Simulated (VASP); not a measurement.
# Se (P3_121) in VASP: a series of runs, part 2 of 2

VASP 6.6.1. The steps go on from the part before.

## 3. Single point, PBEsol+D3(BJ)

INCAR

```
SYSTEM = Se
PREC = Accurate
ENCUT = 520
EDIFF = 1E-6
ISMEAR = 0
SIGMA = 0.03
LREAL = .FALSE.
LASPH = .TRUE.
NELM = 80
ALGO = Normal
ISIF = 2
LWAVE = .FALSE.
LCHARG = .FALSE.
GGA = PS
IVDW = 12
NBANDS = 16
```

KPOINTS

```
regular mesh
0
G
  12 12 8
  0 0 0
```

POSCAR

```
Se
1.0
    3.9758927057      0.0000000000      0.0000000000
   -1.9879463528      3.4432240858      0.0000000000
    0.0000000000      0.0000000000      4.9086371344
Se
3
Direct
    0.3039804700      0.0000000000      0.3333333333
    0.0000000000      0.3039804700      0.6666666667
    0.6960195300      0.6960195300      0.0000000000
```

Potentials or basis: VASP PAW PBE potentials, release 64 (Se).

Started as:

```
$ cat potpaw_PBE.64/Se/POTCAR > POTCAR
$ mpirun -np 1 vasp_std > vasp.out
```

OUTCAR:

```text
SYSTEM = Se
   PREC = Accurate
   ENCUT = 520
   EDIFF = 1E-6
   ISMEAR = 0
   LREAL = .FALSE.
   LASPH = .TRUE.
   NELM = 80
   ISIF = 2
   GGA = PS
   IVDW = 12
 IVDW          = 12

 ion  position               nearest neighbor table
   1  0.304  0.000  0.333-   3 2.66   2 2.66
   2  0.000  0.304  0.667-   3 2.66   1 2.66
   3  0.696  0.696  0.000-   2 2.66   1 2.66

  LATTYP: Found a hexagonal cell.
 ALAT       =     3.9758927057
 C/A-ratio  =     1.2346000000

  Lattice vectors:

 A1 = (   3.9758927057,   0.0000000000,   0.0000000000)
 A2 = (  -1.9879463528,   3.4432240858,   0.0000000000)
 A3 = (   0.0000000000,   0.0000000000,   4.9086371344)

Analysis of symmetry for initial positions (statically):
=====================================================================
 Subroutine PRICEL returns:
 Original cell was already a primitive cell.

 Routine SETGRP: Setting up the symmetry group for a
 hexagonal supercell.

 Subroutine GETGRP returns: Found  6 space group operations
 (whereof  2 operations were pure point group operations)
 out of a pool of 24 trial point group operations.

The static configuration has the point symmetry C_2 .
 The point group associated with its full space group is D_3 .

Analysis of symmetry for dynamics (positions and initial velocities):
=====================================================================
 Subroutine PRICEL returns:
 Original cell was already a primitive cell.

 Routine SETGRP: Setting up the symmetry group for a
 hexagonal supercell.

 Subroutine GETGRP returns: Found  6 space group operations
 (whereof  2 operations were pure point group operations)
 out of a pool of 24 trial point group operations.

The dynamic configuration has the point symmetry C_2 .
 The point group associated with its full space group is D_3 .

 Subroutine INISYM returns: Found  6 space group operations
 (whereof  2 operations are pure point group operations),
 and found     1 'primitive' translations

----------------------------------------------------------------------------------------

[... 118 lines left out ...]
   LORBIT       =      0    0 simple, 1 ext, 2 COOP (PROOUT), +10 PAW based schemes
   GGA     = PS    functional components
   LHFCALC =     F    Hartree Fock is set to
   AEXX    =    0.0000 exact exchange contribution
   IVDW    =    12    specifies the selected vdW correction
   LEPSILON=     F    determine dielectric tensor
   LRPA    =     F    only Hartree local field effects (RPA)
 non-spin polarized calculation
 Gauss-broadening in eV      SIGMA  =   0.03
  energy-cutoff  :      520.00
  volume of cell :       67.20
 maximum number of plane-waves:      1849
 NGX is ok and might be reduce to    30

 number of electron      18.0000001 magnetization

 Free energy of the ion-electron system (eV)
  ---------------------------------------------------
  ext. energy  EPLUGINS =         0.00000000
  ---------------------------------------------------
  free energy    TOTEN  =       -11.31933692 eV

  energy without entropy =      -11.31862047  energy(sigma->0) =      -11.31897869

 E-fermi :   4.7562     XC(G=0): -10.1073

 val. band max:        4.7390632287   @ k =   0.3333   0.2500   0.5000
 cond. band min:       4.7581165186   @ k =   0.3333   0.2500   0.3750
 fundamental gap:      0.0190532899
 Fermi energy:         4.7562147857

 k-point     1 :       0.0000    0.0000    0.0000
  band No.  band energies     occupation
      1     -11.5138      2.00000
      2      -7.3123      2.00000
      3      -7.3123      2.00000
      4       1.1209      2.00000
      5       1.5869      2.00000
      6       1.5869      2.00000
[... 433 lines left out ...]
      3      -6.6228      2.00000
      4      -0.3572      2.00000
      5       0.5153      2.00000
      6       0.6389      2.00000
[... 8 lines left out ...]
     15      12.9966      0.00000
     16      13.3157      0.00000

 [... further k-points ...]

------------------------ aborting loop because EDIFF is reached ----------------------------------------

 Edisp (eV)   -1.00613

 E8    (eV) :    -0.6347

  FORCE on cell =-STRESS in cart. coord.  units (eV):
  Direction    XX          YY          ZZ          XY          YZ          ZX
  --------------------------------------------------------------------------------------
  -------------------------------------------------------------------------------------
  Total      -1.77994    -1.77994    -1.35779    -0.00000     0.00000    -0.00000
  in kB     -42.43808   -42.43808   -32.37297    -0.00000     0.00000    -0.00000
  external pressure =      -39.08 kB  Pullay stress =        0.00 kB

 VOLUME and BASIS-vectors are now :
 -----------------------------------------------------------------------------
  energy-cutoff  :      520.00
  volume of cell :       67.20
      direct lattice vectors                 reciprocal lattice vectors
     3.975892706  0.000000000  0.000000000     0.251515842  0.145212739  0.000000000
    -1.987946353  3.443224086  0.000000000     0.000000000  0.290425478  0.000000000
     0.000000000  0.000000000  4.908637134     0.000000000  0.000000000  0.203722535

 POSITION                                       TOTAL-FORCE (eV/Angst)
 -----------------------------------------------------------------------------------
      1.20859      0.00000      1.63621        -0.381121      0.000000     -0.000000
     -0.60430      1.04667      3.27242         0.190561     -0.330061      0.000000
      1.38365      2.39655      0.00000         0.190561      0.330061      0.000000
 -----------------------------------------------------------------------------------
    total drift:                               -0.000000     -0.000000     -0.000000

  FREE ENERGIE OF THE ION-ELECTRON SYSTEM (eV)
  ---------------------------------------------------
  free  energy   TOTEN  =       -12.3254631761 eV

  energy  without entropy=      -12.3247467198  energy(sigma->0) =      -12.32510495
```

OSZICAR:

```text
N       E                     dE             d eps       ncg     rms          rms(c)
DAV:   1     0.781879339673E+02    0.78188E+02   -0.75736E+03  4192   0.965E+02
DAV:   2    -0.662642166986E+01   -0.84814E+02   -0.80360E+02  5680   0.156E+02
DAV:   3    -0.113041250940E+02   -0.46777E+01   -0.46557E+01  4960   0.410E+01
DAV:   4    -0.113321989392E+02   -0.28074E-01   -0.28064E-01  5832   0.373E+00
DAV:   5    -0.113323420529E+02   -0.14311E-03   -0.14311E-03  5160   0.262E-01    0.677E+00
DAV:   6    -0.113222362200E+02    0.10106E-01   -0.75189E-03  5712   0.554E-01    0.407E+00
DAV:   7    -0.113194828191E+02    0.27534E-02   -0.15016E-02  5168   0.770E-01    0.117E-01
DAV:   8    -0.113193182853E+02    0.16453E-03   -0.17305E-03  5136   0.245E-01    0.608E-02
DAV:   9    -0.113193353508E+02   -0.17065E-04   -0.74037E-05  5936   0.536E-02    0.191E-02
DAV:  10    -0.113193365833E+02   -0.12325E-05   -0.39428E-06  5376   0.126E-02    0.369E-03
DAV:  11    -0.113193369220E+02   -0.33869E-06   -0.35485E-07  4328   0.394E-03
   1 F= -.12325463E+02 E0= -.12325105E+02  d E =-.716456E-03
```

Run time: 45 s. Hardware: 1 thread of Intel Xeon 6975P-C (Granite Rapids), shared host; peak memory 0.25 GiB.

What came out:

* Free energy: -12.3255 eV
* Pressure: -3.9 GPa
* Largest force: 0.381 eV/Å
* Band gap on the k mesh: zero (bands 9 and 10 overlap by 0.91 eV)
* Dispersion energy per atom: -0.335 eV

Forces on the atoms (eV/Å):
```
Se  -0.381  0.000  0.000
Se   0.191 -0.330  0.000
Se   0.191  0.330  0.000
```

Caveat: the cell stands under tension; the PAW data sets were made with another functional, which shifts forces and pressure a little.

The gap in the log of VASP goes by the Fermi energy; the results here count the filled bands.